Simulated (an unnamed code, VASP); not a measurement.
**One calculation of SiC, two programs**

```
CELL_PARAMETERS angstrom
0.00000 2.18000 2.18000
2.18000 0.00000 2.18000
2.18000 2.18000 0.00000
ATOMIC_POSITIONS crystal
Si 0.00000 0.00000 0.00000
C 0.25000 0.25000 0.25000
```

Alike in both runs: task relaxation of cell and atoms; functional LDA; k mesh 10 × 10 × 10; occupations gaussian, width 0.02 eV; no spin polarisation.

```csv
,VASP,unnamed code
version,VASP 6.6.1,unnamed code
potentials or method,"VASP PAW LDA potentials, release 64 (Si, C), cutoff 600 eV","scalar-relativistic, plane waves, PAW"
valence electrons in the cell,8,8
```

|  | VASP | unnamed code | unnamed code less VASP |
| --- | --- | --- | --- |
| gap on the k mesh at the Fermi level, each at its own relaxed structure (eV) | 1.29 | 1.30 | +0.011 |
| relaxed volume (Å³/atom) | 10.15 | 10.14 | -0.011 |
| relaxed cell length with the largest relative difference (Å) | 3.062 | 3.061 | -0.0011 |

LDA's correlation is that of Perdew and Zunger in VASP and of Perdew and Wang (1992) in the unnamed code.

Time and hardware:

- unnamed code: 13 s of wall time on 2 threads of an Intel Xeon at 2.3 GHz, started by `dft run input.yaml --threads 2 --pin off --max-ram 6144MiB --backend cpu --events-out ev --progress --plain --runs-dir out`.

Each time is that of a single run on a shared host, so it is rough. The unnamed code's time covers its whole relaxation, of 7 steps. The unnamed code was a development build. These times show the scale of the cost.
